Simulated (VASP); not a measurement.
A run of VASP 6.6.1 is set up as follows.

The input INCAR:

```
PREC     = Accurate       # precision mode
ENCUT    = 520            # plane-wave cutoff, eV
EDIFF    = 1E-6           # SCF threshold, eV
ISMEAR   = 0              # smearing method
SIGMA    = 0.15           # smearing width, eV
LREAL    = Auto         
LASPH    = T              # aspherical terms in the spheres
NELM     = 100            # most SCF steps
ALGO     = Normal         # electronic algorithm
ISIF     = 2              # what is computed and relaxed
LWAVE    = F              # write WAVECAR
LCHARG   = T              # write CHGCAR
GGA      = PE             # functional
LELF     = T              # ELF
LVHAR    = T            
NBANDS   = 70             # bands
```

The input KPOINTS:

```
Automatic mesh
0
Gamma
  2 2 2
```

The input POSCAR:

```
Na16H
1.0
    8.4600000000      0.0000000000      0.0000000000
    0.0000000000      8.4600000000      0.0000000000
    0.0000000000      0.0000000000      8.4600000000
Na H
16 1
Direct
   -0.0267463357     -0.0003003546      0.0361130024
    0.5333541371     -0.0001249409      0.0334322695
    0.0160939716      0.4998065012     -0.0040380615
   -0.0302267139     -0.0002111111      0.4688041371
    0.2559952719      0.2469119385      0.2570354610
    0.4908479905      0.4998502364     -0.0099873522
    0.5352472813     -0.0001028369      0.4733514184
    0.7511595745      0.2761276596      0.2523775414
    0.0118339243      0.4998310875      0.5116411348
    0.2560453901      0.7527938534      0.2570241135
    0.2490177305      0.2226299054      0.7502698582
    0.4951081560      0.4998635934      0.5175989362
    0.7513826241      0.7238040189      0.2522749409
    0.7571418440      0.2462033097      0.7551414894
    0.2490387707      0.7770524823      0.7502639480
    0.7571557920      0.7534994090      0.7551238771
    0.7606247045     -0.0000774232      0.2556650118
```

Potentials or basis: VASP PAW PBE potentials, release 64 (Na_pv, H).

Run with:

```sh
$ cat potpaw_PBE.64/Na_pv/POTCAR potpaw_PBE.64/H/POTCAR > POTCAR
$ mpirun -np 1 vasp_std > vasp.out
```

Predict the pressure.

-0.2 GPa.

Estimate the band gap on the k mesh.

zero (an odd number of electrons rules out a gap without spin polarisation).

Predict the largest force.

0.037 eV/Å.

Forces in eV/Å, atoms in the order of the input:
```
Na   0.014  0.001 -0.002
Na  -0.015  0.000 -0.017
Na  -0.009  0.000  0.006
Na   0.015  0.001  0.017
Na  -0.003  0.001 -0.008
Na   0.010  0.000  0.011
Na  -0.004  0.000  0.020
Na   0.004  0.035 -0.001
Na  -0.006  0.000 -0.007
Na  -0.003 -0.001 -0.008
Na   0.006  0.011  0.005
Na   0.008  0.000 -0.011
Na   0.002 -0.037  0.000
Na  -0.007  0.002 -0.003
Na   0.006 -0.011  0.005
Na  -0.008 -0.002 -0.003
H   -0.011  0.000 -0.003
```

Caveat: the k points lie up to 0.37 Å⁻¹ apart, too coarse for converged energies and pressures of a metal.

The PBE single point behind this (17 atoms in its input) took 13 min on one MPI rank of Intel Xeon 8259CL. The host was shared with other jobs.
